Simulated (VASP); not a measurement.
A run of VASP 6.6.1 is set up as follows.

The input INCAR:

```
ALGO = Normal
EDIFF = 1E-7
EDIFFG = -0.005
ENCUT = 600
GGA = PE
GGA_COMPAT = False
IBRION = 2
ISIF = 3
ISMEAR = -1
LASPH = True
LCHARG = False
LREAL = False
LWAVE = False
NELM = 120
NELMIN = 4
NSW = 60
PREC = Accurate
SIGMA = 0.05
```

KPOINTS

```
k-points
0
Gamma
  18 18 18
```

The input POSCAR:

```
Cu
1.0
    0.0000000000      1.8145933008      1.8145933008
    1.8145933008      0.0000000000      1.8145933008
    1.8145933008      1.8145933008      0.0000000000
Cu
1
Direct
    0.0000000000      0.0000000000      0.0000000000
```

Potentials or basis: VASP PAW PBE potentials, release 64 (Cu).

Command:

```bash
$ cat potpaw_PBE.64/Cu/POTCAR > POTCAR
$ mpirun -np 1 vasp_std > vasp.out
```

Q: What does it give for the relaxed cell?

A: a = 2.571 Å, b = 2.571 Å, c = 2.571 Å, α = 60.00°, β = 60.00°, γ = 60.00°.

Q: Estimate the space group after relaxing (to 0.1 Å).

A: Fm-3m (No. 225).

Q: Predict the band gap on the k mesh.

A: Zero (an odd number of electrons rules out a gap without spin polarisation).

Q: Estimate the relaxed volume.

A: 12.01 Å³/atom.

Final structure:
```xyz
1
Lattice="0.0000 1.8178 1.8178 1.8178 0.0000 1.8178 1.8178 1.8178 0.0000" Properties=species:S:1:pos:R:3 pbc="T T T"
Cu    0.0000    0.0000    0.0000
```

Run time: the PBE cell relaxation behind this needed 42 s of wall time on one MPI rank of Intel Xeon 8481C. The host was shared with other jobs.
